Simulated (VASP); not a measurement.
# Si16O (a cell with a defect) in VASP: single point with PBE

Aim: the single point of Si16O (a cell with a defect) with PBE.

All numbers are computed with VASP 6.6.1; they aren't measurements. Logs are shortened: lines on timing, memory, paths and dates and some standing lists are left out, and cuts for length are marked.

### Step 1. The cell of the first run

The cell holds a defect, 17 atoms: a = 7.679 Å, b = 7.679 Å, c = 7.679 Å, α = 60.00°, β = 60.00°, γ = 60.00°.

### Step 2. Single point, PBE, collinear spin, zero start

INCAR

```
SYSTEM = Si16O
ALGO     = Normal         ! electronic algorithm
EDIFF    = 1E-6           ! SCF threshold, eV
ENCUT    = 520            ! plane-wave cutoff, eV
GGA      = PE             ! functional
ISIF     = 2              ! what is computed and relaxed
ISMEAR   = 0              ! smearing method
ISPIN    = 2              ! spin polarisation
LASPH    = .TRUE.         ! aspherical terms in the spheres
LCHARG   = .FALSE.        ! write CHGCAR
LORBIT   = 11             ! projections on sites
LREAL    = Auto         
LWAVE    = .FALSE.        ! write WAVECAR
MAGMOM   = 0 0 0 0 0 0 0 0 0 0 0 0 0 0 0 0 0 ! initial moments
NBANDS   = 53             ! bands
NELM     = 150            ! most SCF steps
PREC     = Accurate       ! precision mode
SIGMA    = 0.05           ! smearing width, eV
```

KPOINTS

```
k-points
0
G
  2 2 2
  0 0 0
```

POSCAR

```
Si16O
1.0
    0.0000000000      5.4300000000      5.4300000000
    5.4300000000      0.0000000000      5.4300000000
    5.4300000000      5.4300000000      0.0000000000
Si O
16 1
Direct
   -0.0049692449     -0.0329946593      0.0090208103
    0.0654236648      0.1251872007      0.1516277164
   -0.0406151934     -0.0193735727      0.5265218232
    0.1117306630      0.0945518416      0.6338667587
    0.0291862799      0.4847575506      0.0129925414
    0.1810805709      0.5928463168      0.1248673112
    0.0034697053      0.4692150092      0.4979137201
    0.0890229282      0.6046706262      0.6494542357
    0.4370472376      0.0094466851      0.0165569982
    0.6189597606      0.0928549724      0.1269711786
    0.4861933702     -0.0295556169      0.5021392265
    0.5840441068      0.1047476059      0.6435070902
    0.5550770718      0.4641343462     -0.0116072744
    0.5666513812      0.6392302026      0.1567136280
    0.4597839779      0.4784178637      0.5251445672
    0.6274941989      0.5959247698      0.6159713628
    0.7965174033      0.6448385820      0.1285424494
```

Potentials or basis: VASP PAW PBE potentials, release 64 (Si, O).

The run is started by

```
cat potpaw_PBE.64/Si/POTCAR potpaw_PBE.64/O/POTCAR > POTCAR
mpirun -np 1 vasp_std > vasp.out
```

OUTCAR:

```text
SYSTEM = Si16O
   EDIFF = 1E-6
   ENCUT = 520
   GGA = PE
   ISIF = 2
   ISMEAR = 0
   ISPIN = 2
   LASPH = .TRUE.
   LORBIT = 11
   LREAL = Auto
   NELM = 150
   PREC = Accurate

 ion  position               nearest neighbor table
   1  0.995  0.967  0.009-   4 2.35   2 2.35  10 2.36   6 2.39
   2  0.065  0.125  0.152-   5 2.33   9 2.33   1 2.35   3 2.36
   3  0.959  0.981  0.527-   4 2.35  12 2.35   2 2.36   8 2.36
   4  0.112  0.095  0.634-  11 2.35   3 2.35   7 2.35   1 2.35
   5  0.029  0.485  0.013-  17 1.67   8 2.33   2 2.33   6 2.34  14 2.90
   6  0.181  0.593  0.125-   5 2.34  13 2.35   7 2.37   1 2.39
   7  0.003  0.469  0.498-   8 2.35   4 2.35  16 2.36   6 2.37
   8  0.089  0.605  0.649-  15 2.32   5 2.33   7 2.35   3 2.36
   9  0.437  0.009  0.017-  14 2.33   2 2.33  12 2.35  10 2.39
  10  0.619  0.093  0.127-  11 2.35   1 2.36  13 2.36   9 2.39
  11  0.486  0.970  0.502-   4 2.35  12 2.35  16 2.35  10 2.35
  12  0.584  0.105  0.644-  15 2.34   9 2.35  11 2.35   3 2.35
  13  0.555  0.464  0.988-  14 2.34   6 2.35  16 2.36  10 2.36
  14  0.567  0.639  0.157-  17 1.69  15 2.32   9 2.33  13 2.34   5 2.90
  15  0.460  0.478  0.525-  14 2.32   8 2.32  12 2.34  16 2.38
  16  0.627  0.596  0.616-  11 2.35   7 2.36  13 2.36  15 2.38
  17  0.797  0.645  0.129-   5 1.67  14 1.69

  LATTYP: Found a face centered cubic cell.
 ALAT       =    10.8600000000

  Lattice vectors:

 A1 = (   0.0000000000,   5.4300000000,   5.4300000000)
 A2 = (   5.4300000000,   0.0000000000,   5.4300000000)
 A3 = (   5.4300000000,   5.4300000000,   0.0000000000)

Analysis of symmetry for initial positions (statically):
=====================================================================
 Subroutine PRICEL returns:
 Original cell was already a primitive cell.

 Routine SETGRP: Setting up the symmetry group for a
 face centered cubic supercell.

 Subroutine GETGRP returns: Found  1 space group operations
 (whereof  1 operations were pure point group operations)
 out of a pool of 48 trial point group operations.

The static configuration has the point symmetry C_1 .

Analysis of symmetry for dynamics (positions and initial velocities):
=====================================================================
 Subroutine PRICEL returns:
 Original cell was already a primitive cell.

 Routine SETGRP: Setting up the symmetry group for a
 face centered cubic supercell.

 Subroutine GETGRP returns: Found  1 space group operations
 (whereof  1 operations were pure point group operations)
 out of a pool of 48 trial point group operations.

The dynamic configuration has the point symmetry C_1 .

Analysis of structural, dynamic, and magnetic symmetry:
=====================================================================
 Subroutine PRICEL returns:
 Original cell was already a primitive cell.

 Routine SETGRP: Setting up the symmetry group for a
 face centered cubic supercell.

 Subroutine GETGRP returns: Found  1 space group operations
 (whereof  1 operations were pure point group operations)
 out of a pool of 48 trial point group operations.

The overall configuration has the point symmetry C_1 .

 Subroutine INISYM returns: Found  1 space group operations
 (whereof  1 operations are pure point group operations),
 and found     1 'primitive' translations

----------------------------------------------------------------------------------------

                                     Primitive cell

  volume of cell :     320.2060

  direct lattice vectors                    reciprocal lattice vectors
     0.000000000  5.430000000  5.430000000    -0.092081031  0.092081031  0.092081031
     5.430000000  0.000000000  5.430000000     0.092081031 -0.092081031  0.092081031
     5.430000000  5.430000000  0.000000000     0.092081031  0.092081031 -0.092081031

  length of vectors
     7.679179644  7.679179644  7.679179644     0.159489025  0.159489025  0.159489025

  position of ions in fractional coordinates (direct lattice)
     0.995030755  0.967005341  0.009020810
     0.065423665  0.125187201  0.151627716
     0.959384807  0.980626427  0.526521823
     0.111730663  0.094551842  0.633866759
     0.029186280  0.484757551  0.012992541
     0.181080571  0.592846317  0.124867311
[... 9 lines left out ...]
     0.627494199  0.595924770  0.615971363
     0.796517403  0.644838582  0.128542449

  ion indices of the primitive-cell ions
   primitive index   ion index
                 1           1
                 2           2
                 3           3
                 4           4
                 5           5
                 6           6
[... 9 lines left out ...]
                16          16
                17          17
[... 24 lines left out ...]

 Found      8 irreducible k-points:

 Following reciprocal coordinates:
            Coordinates               Weight
  0.000000  0.000000  0.000000      1.000000
  0.500000  0.000000  0.000000      1.000000
  0.000000  0.500000  0.000000      1.000000
  0.000000  0.000000  0.500000      1.000000
  0.500000  0.500000  0.500000      1.000000
  0.500000  0.500000  0.000000      1.000000
  0.000000  0.500000  0.500000      1.000000
  0.500000  0.000000  0.500000      1.000000
   k-points           NKPTS =      8   k-points in BZ     NKDIM =      8   number of bands    NBANDS=     53
   number of dos      NEDOS =    301   number of ions     NIONS =     17
   total plane-waves  NPLWV = 216000
   dimension x,y,z NGX =    60 NGY =   60 NGZ =   60
   dimension x,y,z NGXF=   120 NGYF=  120 NGZF=  120
   ions per type =              16   1
   NGX,Y,Z   is equivalent  to a cutoff of  12.99, 12.99, 12.99 a.u.
   NGXF,Y,Z  is equivalent  to a cutoff of  25.98, 25.98, 25.98 a.u.
 SYSTEM =  Si16O
   PREC   = accura    normal or accurate (medium, high low for compatibility)
   ISTART =      0    job   : 0-new  1-cont  2-samecut
   ICHARG =      2    charge: 1-file 2-atom 10-const
   ISPIN  =      2    spin polarized calculation?
   LNONCOLLINEAR =      F non collinear calculations
   LSORBIT =      F    spin-orbit coupling
   LASPH  =      T    aspherical Exc in radial PAW
   ENCUT  =  520.0 eV  38.22 Ry    6.18 a.u.  14.28 14.28 14.28*2*pi/ulx,y,z
   NELM   =    150;   NELMIN=  2; NELMDL= -5     # of ELM steps
   EDIFF  = 0.1E-05   stopping-criterion for ELM
   LREAL  =      T    real-space projection
   EDIFFG = 0.1E-04   stopping-criterion for IOM
   NSW    =      0    number of steps for IOM
   IBRION =     -1    ionic relax: 0-MD 1-quasi-New 2-CG
   NFREE  =      0    steps in history (QN), initial steepest desc. (CG)
   ISIF   =      2    stress and relaxation
   ISYM   =      2    0-nonsym 1-usesym 2-fastsym
   POTIM  = 0.5000    time-step for ionic-motion
   TEBEG  =    0.0;   TEEND  =   0.0 temperature during run
   PSTRESS=    0.0 pullay stress
   NELECT =      70.0000    total number of electrons
   NUPDOWN=      -1.0000    fix difference up-down
   EMIN   =  10.00;   EMAX   =-10.00  energy-range for DOS
   EFERMI =   0.00;   METHOD = LEGACY
   ISMEAR =     0;   SIGMA  =   0.05  broadening in eV -4-tet -1-fermi 0-gaus
   EFERMI_NEDOS =   21; number of points for ismear=-14 and -15
   IALGO  =     38    algorithm
   IMIX   =      4    mixing-type and parameters
     AMIX     =   0.40;   BMIX     =  1.00
     AMIX_MAG =   1.60;   BMIX_MAG =  1.00
  volume/ion in A,a.u.               =      18.84       127.11
  Fermi-wavevector in a.u.,A,eV,Ry     =   0.986199  1.863645 13.232857  0.972588
  Thomas-Fermi vector in A             =   2.117562
   LORBIT       =     11    0 simple, 1 ext, 2 COOP (PROOUT), +10 PAW based schemes
   GGA     = PE    functional components
   LHFCALC =     F    Hartree Fock is set to
   AEXX    =    0.0000 exact exchange contribution
   IVDW    =     0    specifies the selected vdW correction
   LEPSILON=     F    determine dielectric tensor
   LRPA    =     F    only Hartree local field effects (RPA)
 spin polarized calculation
 Gauss-broadening in eV      SIGMA  =   0.05
  energy-cutoff  :      520.00
  volume of cell :      320.21
 maximum number of plane-waves:      8646
 NGX is ok and might be reduce to    60

 number of electron      70.0000002 magnetization      -0.0000000

 number of electron      70.0000002 magnetization       0.0000000

 Free energy of the ion-electron system (eV)
  ---------------------------------------------------
  ext. energy  EPLUGINS =         0.00000000
  ---------------------------------------------------
  free energy    TOTEN  =       -92.63588984 eV

  energy without entropy =      -92.63588984  energy(sigma->0) =      -92.63588984

 E-fermi :   6.1376     XC(G=0):  -9.5446

 val. band max:        5.8839444301   @ k =   0.0000   0.0000   0.0000
 cond. band min:       6.4022606278   @ k =   0.0000   0.0000   0.0000
 fundamental gap:      0.5183161978
 Fermi energy:         6.1376188824

 spin component 1

 k-point     1 :       0.0000    0.0000    0.0000
  band No.  band energies     occupation
      1     -14.4229      1.00000
      2      -5.7890      1.00000
      3      -4.3099      1.00000
      4      -3.6656      1.00000
      5      -3.6418      1.00000
      6      -3.3324      1.00000
[... 389 lines left out ...]
     46      10.3032      0.00000
     47      10.3943      0.00000
 Fermi energy:         6.1376188824

 spin component 2

 k-point     1 :       0.0000    0.0000    0.0000
  band No.  band energies     occupation
      1     -14.4229      1.00000
      2      -5.7890      1.00000
      3      -4.3099      1.00000
      4      -3.6656      1.00000
      5      -3.6418      1.00000
      6      -3.3324      1.00000
[... 389 lines left out ...]
     46      10.3032      0.00000
     47      10.3943      0.00000
 [bands above 47 left out]

------------------------ aborting loop because EDIFF is reached ----------------------------------------

  FORCE on cell =-STRESS in cart. coord.  units (eV):
  Direction    XX          YY          ZZ          XY          YZ          ZX
  --------------------------------------------------------------------------------------
  -------------------------------------------------------------------------------------
  Total        6.5748335      7.6301353      7.1929417     -2.5850103      1.1291895     -2.8657773
  in kB       32.8977241     38.1780145     35.9904801    -12.9343133      5.6499932    -14.3391544
  external PRESSURE =      35.6887396 kB  Pullay stress =       0.0000000 kB

 VOLUME and BASIS-vectors are now :
 -----------------------------------------------------------------------------
  energy-cutoff  :      520.00
  volume of cell :      320.21
      direct lattice vectors                 reciprocal lattice vectors
     0.000000000  5.430000000  5.430000000    -0.092081031  0.092081031  0.092081031
     5.430000000  0.000000000  5.430000000     0.092081031 -0.092081031  0.092081031
     5.430000000  5.430000000  0.000000000     0.092081031  0.092081031 -0.092081031

 POSITION                                       TOTAL-FORCE (eV/Angst)
 -----------------------------------------------------------------------------------
      5.29982      5.45200     10.65386         0.032176      0.020590     -0.000001
      1.50310      1.17859      1.03502        -0.029967      0.033121      0.064364
      8.18382      8.06847     10.53426        -0.015527      0.033909      0.055350
      3.95531      4.04859      1.12011         0.058719      0.010286      0.025241
      2.70278      0.22903      2.79071        -0.066546      0.025383      0.021890
      3.89719      1.66130      4.20242         0.038431     -0.043919     -0.045138
[... 9 lines left out ...]
      6.58060      6.75202      6.64317         0.051162      0.027265     -0.013986
      4.19946      5.02308      7.82656        -0.299980     -0.240490     -0.284173
 -----------------------------------------------------------------------------------
    total drift:                                0.002981      0.005254      0.001642

  FREE ENERGIE OF THE ION-ELECTRON SYSTEM (eV)
  ---------------------------------------------------
  free  energy   TOTEN  =       -92.6358898395 eV

  energy  without entropy=      -92.6358898395  energy(sigma->0) =      -92.63588984

 total charge

# of ion       s       p       d       tot
------------------------------------------
    1        0.745   0.933   0.000   1.678
    2        0.745   0.966   0.000   1.712
    3        0.740   0.950   0.000   1.690
    4        0.738   0.958   0.000   1.697
    5        0.742   0.931   0.000   1.672
    6        0.750   0.943   0.000   1.693
[... 9 lines left out ...]
   16        0.743   0.937   0.000   1.680
   17        1.578   3.574   0.000   5.152
--------------------------------------------------
tot         13.475  18.757   0.000  32.232

 magnetization (x)

# of ion       s       p       d       tot
------------------------------------------
    1       -0.000  -0.000   0.000  -0.000
    2        0.000  -0.000   0.000  -0.000
    3       -0.000   0.000   0.000  -0.000
    4       -0.000   0.000   0.000  -0.000
    5       -0.000   0.000   0.000   0.000
    6       -0.000  -0.000   0.000  -0.000
[... 9 lines left out ...]
   16        0.000   0.000   0.000   0.000
   17       -0.000   0.000   0.000   0.000
--------------------------------------------------
tot         -0.000   0.000   0.000  -0.000
```

It took 8.5 min on 1 thread of Intel Xeon Platinum 8259CL at 2.50GHz (Skylake/Cascade Lake), shared host; peak memory 0.71 GiB.

Results:

```
Free energy                                           : -92.6359 eV
Pressure                                              : 3.6 GPa
Largest force                                         : 0.478 eV/Å
Band gap on the k mesh                                : 0.52 eV
Net moment                                            : 0.00 μB per cell
Valence electrons inside the program's atomic spheres : Si 1.68, 1.71, 1.69, 1.70, 1.67, 1.72 (each value once); O 5.15
```

Forces in eV/Å, atoms in the order of the input:
```
Si   0.032  0.021  0.000
Si  -0.030  0.033  0.064
Si  -0.016  0.034  0.055
Si   0.059  0.010  0.025
Si  -0.067  0.025  0.022
Si   0.038 -0.044 -0.045
Si   0.052 -0.011  0.023
Si  -0.003  0.042  0.028
Si  -0.015  0.068  0.045
Si   0.047  0.001  0.027
Si   0.031  0.017  0.018
Si  -0.007  0.034  0.054
Si   0.079 -0.047 -0.050
Si   0.037  0.001 -0.023
Si   0.011  0.029  0.052
Si   0.051  0.027 -0.014
O   -0.300 -0.240 -0.284
```

Stress tensor (GPa, compression positive):
```
 3.29 -1.29 -1.43
-1.29  3.82  0.56
-1.43  0.56  3.60
```

Caveat: the k points lie up to 0.50 Å⁻¹ apart.
